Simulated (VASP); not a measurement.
Write the native input for VASP 6.6.1 that does the following.

```yaml
Task: single point
Functional: PBE
Potentials_or_basis: VASP PAW PBE potentials, release 64 (Sn_d, Se)
Cutoff: 520 eV
k_mesh: 4 × 4 × 1
Occupations: gaussian, width 0.1 eV
Spin: no spin polarisation
Dipole_correction: yes
Further_INCAR_settings: ALGO = Normal; EDIFF = 1e-06; NBANDS = 35
```

The structure of SnSe2 lies in POSCAR:

```
SnSe2
1.0
    7.8888305971     -0.0762575648      0.0000000000
   -2.0052276233      3.4710781409      0.0000000000
    0.0000000000      0.0000000000     29.9369999200
Sn Se
2 4
Direct
    0.0047988709      0.0073852432      0.3012587279
    0.5034599867      0.0113541870      0.3010720038
    0.3207559685      0.3085088549      0.3539703008
    0.8361626427      0.3176725706      0.3556499366
    0.1706056012      0.6854894366      0.2461800937
    0.6642169300      0.6695897076      0.2456568967
```

One way to write it, as run:

INCAR

```
SYSTEM = SnSe2
PREC = Accurate
ENCUT = 520
EDIFF = 1E-6
ISMEAR = 0
SIGMA = 0.1
LREAL = .FALSE.
LASPH = .TRUE.
NELM = 100
ALGO = Normal
ISIF = 2
LWAVE = .FALSE.
LCHARG = .FALSE.
LDIPOL = .TRUE.
IDIPOL = 3
DIPOL = 0.5 0.5 0.301
GGA = PE
NBANDS = 35
```

KPOINTS

```
Automatic mesh
0
G
  4 4 1
  0 0 0
```

Potentials or basis: VASP PAW PBE potentials, release 64 (Sn_d, Se).

Run with:

```sh
$ cat potpaw_PBE.64/Sn_d/POTCAR potpaw_PBE.64/Se/POTCAR > POTCAR
$ mpirun -np 1 vasp_std > vasp.out
```

It gave:

```json
{
 "Largest force": "0.783 eV/Å",
 "Band gap on the k mesh": "0.63 eV"
}
```

Caveat: semilocal functionals underestimate gaps, and a narrow one can read as zero; spin-orbit coupling is left out, which moves the levels of the heavy elements.

Wall time 16 min on 1 thread of Intel(R) Xeon(R) Platinum 8259CL CPU @ 2.50GHz (Skylake/Cascade Lake), on a shared host, peak memory 0.93 GiB.
